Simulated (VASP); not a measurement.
# ZrNb2N4 in VASP: a series of runs

The runs below take ZrNb2N4 through single point, with PBE.

Program: VASP 6.6.1. These are calculated values, not measurements. Logs are shortened: lines on timing, memory, paths and dates and some standing lists are left out, and cuts for length are marked.

## (1) The cell of the first run

The structure is orthorhombic, space group Cmmm (No. 65). Conventional cell: a = 4.181 Å, b = 10.616 Å, c = 3.868 Å, α = 90.00°, β = 90.00°, γ = 90.00°. Within 3.3 Å of Zr (site symmetry mmm) lie 8 N at 2.44 Å and 8 Nb at 3.29 Å. Nb (site symmetry m2m) has 5 N at 1.97 to 2.17 Å within 2.6 Å. Within 3.0 Å of N (site symmetry m2m) lie 3 Nb at 2.10 to 2.17 Å and 2 Zr at 2.44 Å and 5 N at 2.86 to 2.96 Å. N (site symmetry m2m) has 2 Nb at 1.97 Å and 2 Zr at 2.44 Å and 1 N at 2.53 Å within 2.6 Å.

The cell was generated, and may not be a known phase.

## (2) Single point, PBE

INCAR

```
SYSTEM = ZrNb2N4
ALGO = Normal
EDIFF = 1E-6
ENCUT = 600
GGA = PE
GGA_COMPAT = .FALSE.
ISIF = 2
ISMEAR = 0
LASPH = .TRUE.
LCHARG = .TRUE.
LELF = .TRUE.
LREAL = .FALSE.
LVHAR = .TRUE.
LWAVE = .FALSE.
NBANDS = 38
NELM = 120
PREC = Accurate
SIGMA = 0.15
```

KPOINTS

```
k-points
0
G
  3 3 3
  0 0 0
```

POSCAR

```
ZrNb2N4
1.0
    2.0905623565     -5.3082107390      0.0000000000
    2.0905623565      5.3082107390      0.0000000000
    0.0000000000      0.0000000000      3.8679970404
Zr Nb N
1 2 4
Direct
    0.0000000000      0.0000000000      0.0000000000
    0.3441696976      0.6558303024      0.5000000000
    0.6558303024      0.3441696976      0.5000000000
    0.1394658549      0.8605341451      0.5000000000
    0.3810374125      0.6189625875      0.0000000000
    0.8605341451      0.1394658549      0.5000000000
    0.6189625875      0.3810374125      0.0000000000
```

Potentials or basis: VASP PAW PBE potentials, release 64 (Zr_sv, Nb_sv, N).

The run is started by

```sh
$ cat potpaw_PBE.64/Zr_sv/POTCAR potpaw_PBE.64/Nb_sv/POTCAR potpaw_PBE.64/N/POTCAR > POTCAR
$ mpirun -np 1 vasp_std > vasp.out
```

OUTCAR:

```text
SYSTEM = ZrNb2N4
   EDIFF = 1E-6
   ENCUT = 600
   GGA = PE
   ISIF = 2
   ISMEAR = 0
   LASPH = .TRUE.
   LREAL = .FALSE.
   NELM = 120
   PREC = Accurate

 ion  position               nearest neighbor table
   1  0.000  0.000  0.000-   4 2.44   6 2.44   4 2.44   6 2.44   7 2.44   5 2.44   7 2.44   5 2.44
                             3 3.29   2 3.29   3 3.29   3 3.29   3 3.29   2 3.29   2 3.29   2 3.29
   2  0.344  0.656  0.500-   5 1.97   5 1.97   6 2.10   6 2.10   4 2.17   3 2.89   3 2.89   1 3.29
                             1 3.29   1 3.29   1 3.29
   3  0.656  0.344  0.500-   7 1.97   7 1.97   4 2.10   4 2.10   6 2.17   2 2.89   2 2.89   1 3.29
                             1 3.29   1 3.29   1 3.29
   4  0.139  0.861  0.500-   3 2.10   3 2.10   2 2.17   1 2.44   1 2.44
   5  0.381  0.619  0.000-   2 1.97   2 1.97   1 2.44   1 2.44
   6  0.861  0.139  0.500-   2 2.10   2 2.10   3 2.17   1 2.44   1 2.44
   7  0.619  0.381  0.000-   3 1.97   3 1.97   1 2.44   1 2.44

  LATTYP: Found a base centered orthorhombic cell.
 ALAT       =     4.1811247130
 B/A-ratio  =     2.5391305466
 C/A-ratio  =     0.9251092244

  Lattice vectors:

 A1 = (   2.0905623565,  -5.3082107390,   0.0000000000)
 A2 = (   2.0905623565,   5.3082107390,   0.0000000000)
 A3 = (   0.0000000000,   0.0000000000,   3.8679970404)

Analysis of symmetry for initial positions (statically):
=====================================================================
 Subroutine PRICEL returns:
 Original cell was already a primitive cell.

 Routine SETGRP: Setting up the symmetry group for a
 base centered orthorhombic supercell.

 Subroutine GETGRP returns: Found  8 space group operations
 (whereof  8 operations were pure point group operations)
 out of a pool of  8 trial point group operations.

The static configuration has the point symmetry D_2h.

Analysis of symmetry for dynamics (positions and initial velocities):
=====================================================================
 Subroutine PRICEL returns:
 Original cell was already a primitive cell.

 Routine SETGRP: Setting up the symmetry group for a
 base centered orthorhombic supercell.

 Subroutine GETGRP returns: Found  8 space group operations
 (whereof  8 operations were pure point group operations)
 out of a pool of  8 trial point group operations.

The dynamic configuration has the point symmetry D_2h.

 Subroutine INISYM returns: Found  8 space group operations
 (whereof  8 operations are pure point group operations),
 and found     1 'primitive' translations

[... 85 lines left out ...]
   ENCUT  =  600.0 eV  44.10 Ry    6.64 a.u.  11.39 11.39  7.73*2*pi/ulx,y,z
   NELM   =    120;   NELMIN=  2; NELMDL= -5     # of ELM steps
   EDIFF  = 0.1E-05   stopping-criterion for ELM
   LREAL  =      F    real-space projection
[... 7 lines left out ...]
   TEBEG  =    0.0;   TEEND  =   0.0 temperature during run
   PSTRESS=    0.0 pullay stress
   NELECT =      58.0000    total number of electrons
   NUPDOWN=      -1.0000    fix difference up-down
   EMIN   =  10.00;   EMAX   =-10.00  energy-range for DOS
   EFERMI =   0.00;   METHOD = LEGACY
   ISMEAR =     0;   SIGMA  =   0.15  broadening in eV -4-tet -1-fermi 0-gaus
   EFERMI_NEDOS =   21; number of points for ismear=-14 and -15
   IALGO  =     38    algorithm
   IMIX   =      4    mixing-type and parameters
     AMIX     =   0.40;   BMIX     =  1.00
     AMIX_MAG =   1.60;   BMIX_MAG =  1.00
  volume/ion in A,a.u.               =      12.26        82.76
  Fermi-wavevector in a.u.,A,eV,Ry     =   1.436509  2.714608 28.076413  2.063558
  Thomas-Fermi vector in A             =   2.555689
   LORBIT       =      0    0 simple, 1 ext, 2 COOP (PROOUT), +10 PAW based schemes
   GGA     = PE    functional components
   LHFCALC =     F    Hartree Fock is set to
   AEXX    =    0.0000 exact exchange contribution
   IVDW    =     0    specifies the selected vdW correction
   LEPSILON=     F    determine dielectric tensor
   LRPA    =     F    only Hartree local field effects (RPA)
 non-spin polarized calculation
 Gauss-broadening in eV      SIGMA  =   0.15
  energy-cutoff  :      600.00
  volume of cell :       85.85
 maximum number of plane-waves:      2881
 NGX is ok and might be reduce to    48

 number of electron      57.9999996 magnetization

 Free energy of the ion-electron system (eV)
  ---------------------------------------------------
  ext. energy  EPLUGINS =         0.00000000
  ---------------------------------------------------
  free energy    TOTEN  =       -69.57222492 eV

  energy without entropy =      -69.56612792  energy(sigma->0) =      -69.56917642

 E-fermi :   9.1518     XC(G=0): -11.9511

 val. band max:        9.0962630762   @ k =   0.0000   0.0000   0.0000
 cond. band min:       9.1999963031   @ k =   0.0000   0.0000   0.0000
 fundamental gap:      0.1037332269
 Fermi energy:         9.1518140453

 k-point     1 :       0.0000    0.0000    0.0000
  band No.  band energies     occupation
      1     -45.9803      2.00000
      2     -45.8724      2.00000
      3     -40.5296      2.00000
      4     -22.3347      2.00000
      5     -22.3051      2.00000
      6     -22.1773      2.00000
[... 317 lines left out ...]
     37      13.3121      0.00000
     38      13.3699      0.00000

------------------------ aborting loop because EDIFF is reached ----------------------------------------

  FORCE on cell =-STRESS in cart. coord.  units (eV):
  Direction    XX          YY          ZZ          XY          YZ          ZX
  --------------------------------------------------------------------------------------
  -------------------------------------------------------------------------------------
  Total       -0.2997256     -0.2327875     -0.4860349      0.0000000      0.0000000      0.0000000
  in kB       -5.5938015     -4.3445311     -9.0709056      0.0000000      0.0000000      0.0000000
  external PRESSURE =      -6.3364127 kB  Pullay stress =       0.0000000 kB

 VOLUME and BASIS-vectors are now :
 -----------------------------------------------------------------------------
  energy-cutoff  :      600.00
  volume of cell :       85.85
      direct lattice vectors                 reciprocal lattice vectors
     2.090562356 -5.308210739  0.000000000     0.239170096 -0.094193698  0.000000000
     2.090562356  5.308210739  0.000000000     0.239170096  0.094193698  0.000000000
     0.000000000  0.000000000  3.867997040     0.000000000  0.000000000  0.258531739

 POSITION                                       TOTAL-FORCE (eV/Angst)
 -----------------------------------------------------------------------------------
      0.00000      0.00000      0.00000         0.000000     -0.000000      0.000000
      2.09056      1.65436      1.93400         0.000000     -0.004963      0.000000
      2.09056     -1.65436      1.93400         0.000000      0.004963     -0.000000
      2.09056      3.82758      1.93400         0.000000     -0.034212      0.000000
      2.09056      1.26296      0.00000         0.000000      0.033811      0.000000
      2.09056     -3.82758      1.93400         0.000000      0.034212     -0.000000
      2.09056     -1.26296      0.00000         0.000000     -0.033811      0.000000
 -----------------------------------------------------------------------------------
    total drift:                               -0.000000      0.000000      0.000000

  FREE ENERGIE OF THE ION-ELECTRON SYSTEM (eV)
  ---------------------------------------------------
  free  energy   TOTEN  =       -69.5722249165 eV

  energy  without entropy=      -69.5661279197  energy(sigma->0) =      -69.56917642
```

OSZICAR:

```text
N       E                     dE             d eps       ncg     rms          rms(c)
DAV:   1     0.684673317314E+03    0.68467E+03   -0.34435E+04   608   0.176E+03
DAV:   2    -0.147708427122E+02   -0.69944E+03   -0.67810E+03   718   0.594E+02
DAV:   3    -0.806752937467E+02   -0.65904E+02   -0.64743E+02   976   0.155E+02
DAV:   4    -0.849784727507E+02   -0.43032E+01   -0.42884E+01  1024   0.339E+01
DAV:   5    -0.850940193743E+02   -0.11555E+00   -0.11535E+00   948   0.545E+00    0.282E+01
DAV:   6    -0.703939686919E+02    0.14700E+02   -0.10404E+02   832   0.482E+01    0.114E+01
DAV:   7    -0.696212851756E+02    0.77268E+00   -0.10928E+01   992   0.183E+01    0.636E+00
DAV:   8    -0.695721804364E+02    0.49105E-01   -0.76128E-01   902   0.544E+00    0.307E+00
DAV:   9    -0.695696088921E+02    0.25715E-02   -0.15208E-01  1000   0.260E+00    0.766E-01
DAV:  10    -0.695714930286E+02   -0.18841E-02   -0.16775E-02   952   0.888E-01    0.361E-01
DAV:  11    -0.695721579277E+02   -0.66490E-03   -0.29544E-03   794   0.422E-01    0.512E-02
DAV:  12    -0.695722200696E+02   -0.62142E-04   -0.21526E-04   978   0.115E-01    0.313E-02
DAV:  13    -0.695722253145E+02   -0.52449E-05   -0.44142E-05   914   0.373E-02    0.959E-03
DAV:  14    -0.695722249089E+02    0.40565E-06   -0.11391E-05   788   0.196E-02    0.326E-03
DAV:  15    -0.695722249165E+02   -0.76052E-08   -0.86748E-07   448   0.665E-03
   1 F= -.69572225E+02 E0= -.69569176E+02  d E =-.609700E-02
```

stdout:

```text
POSCAR found type information on POSCAR ZrNbN
 POSCAR found :  3 types and       7 ions
 scaLAPACK will be used
 LDA part: xc-table for (Slater+PW92), standard interpolation
 POSCAR, INCAR and KPOINTS ok, starting setup
 FFT: planning ... GRIDC
 FFT: planning ... GRID_SOFT
 FFT: planning ... GRID
 WAVECAR not read
 entering main loop
```

Run time: 47 s. Hardware: 1 thread of Intel Xeon (Emerald Rapids), shared host; peak memory 0.26 GiB.

Results:

* Free energy: -69.5722 eV
* Pressure: -0.6 GPa
* Largest force: 0.034 eV/Å
* Band gap on the k mesh: zero (bands 29 and 30 overlap by 1.57 eV)

Forces in eV/Å, atoms in the order of the input:
```
Zr   0.000  0.000  0.000
Nb   0.000 -0.005  0.000
Nb   0.000  0.005  0.000
N    0.000 -0.034  0.000
N    0.000  0.034  0.000
N    0.000  0.034  0.000
N    0.000 -0.034  0.000
```

Stress tensor (GPa, compression positive):
```
-0.56  0.00  0.00
 0.00 -0.43  0.00
 0.00  0.00 -0.91
```

Caveat: the k points lie up to 0.54 Å⁻¹ apart, too coarse for converged energies and pressures of a metal.

## (3) Single point, PBE

This run uses another cell than the first one, of 13.39 Å³/atom.

INCAR

```
SYSTEM = ZrNb2N4
  PREC = Accurate
  ENCUT = 600
  EDIFF = 1E-6
  ISMEAR = 0
  SIGMA = 0.15
  LREAL = .False.
  LASPH = .True.
  NELM = 120
  ALGO = Normal
  ISIF = 2
  LWAVE = .False.
  LCHARG = .True.
  GGA = PE
  LELF = .True.
  LVHAR = .True.
  NBANDS = 38
  GGA_COMPAT = .False.
```

KPOINTS

```
regular mesh
0
Gamma
  4 3 3
  0 0 0
```

POSCAR

```
ZrNb2N4
1.0
    3.3258065317      0.0000000000      0.0000000000
    0.0000000000      4.6949822873      3.0010343431
    0.0000000000     -4.6949822873      3.0010343431
Zr Nb N
1 2 4
Direct
    0.0000000000      0.2242564311      0.2242564311
    0.5000000000      0.5694960349      0.8790108895
    0.5000000000      0.8790108895      0.5694960349
    0.0000000000      0.4597787626     -0.0110808492
    0.5000000000      0.4830201459      0.4830201459
    0.5000000000     -0.0344814348     -0.0344814348
    0.0000000000     -0.0110808492      0.4597787626
```

Potentials or basis: VASP PAW PBE potentials, release 64 (Zr_sv, Nb_sv, N).

The run is started by

```sh
$ cat potpaw_PBE.64/Zr_sv/POTCAR potpaw_PBE.64/Nb_sv/POTCAR potpaw_PBE.64/N/POTCAR > POTCAR
$ mpirun -np 1 vasp_std > vasp.out
```

It took 83 s on 1 thread of Intel Xeon 8481C, shared host; peak memory 0.26 GiB.

The run converged. Its results:

```
Free energy            : -68.9068 eV
Pressure               : -0.3 GPa
Largest force          : 0.029 eV/Å
Band gap on the k mesh : zero (bands 29 and 30 overlap by 0.43 eV)
```

Forces in eV/Å, atoms in the order of the input:
```
Zr   0.000  0.000  0.002
Nb   0.000  0.001  0.003
Nb   0.000 -0.001  0.003
N    0.000  0.029 -0.001
N    0.000  0.000  0.019
N    0.000  0.000 -0.023
N    0.000 -0.029 -0.001
```

Stress tensor (GPa, compression positive):
```
-0.34  0.00  0.00
 0.00 -0.30  0.00
 0.00  0.00 -0.24
```

Levels at points of the mesh, in eV from the Fermi level:
| k point | band 27 | band 28 | band 29 | band 30 | band 31 | band 32 |
| --- | --- | --- | --- | --- | --- | --- |
| (0.00, 0.00, 0.00) | -2.86 | -1.75 | -1.68 | 0.08 | 0.42 | 1.19 |
| (0.50, 0.00, 0.00) | -3.01 | -2.31 | -0.54 | -0.17 | 0.13 | 0.26 |

Caveat: the k points lie up to 0.47 Å⁻¹ apart.

The gap in the log of VASP goes by the Fermi energy; the results here count the filled bands.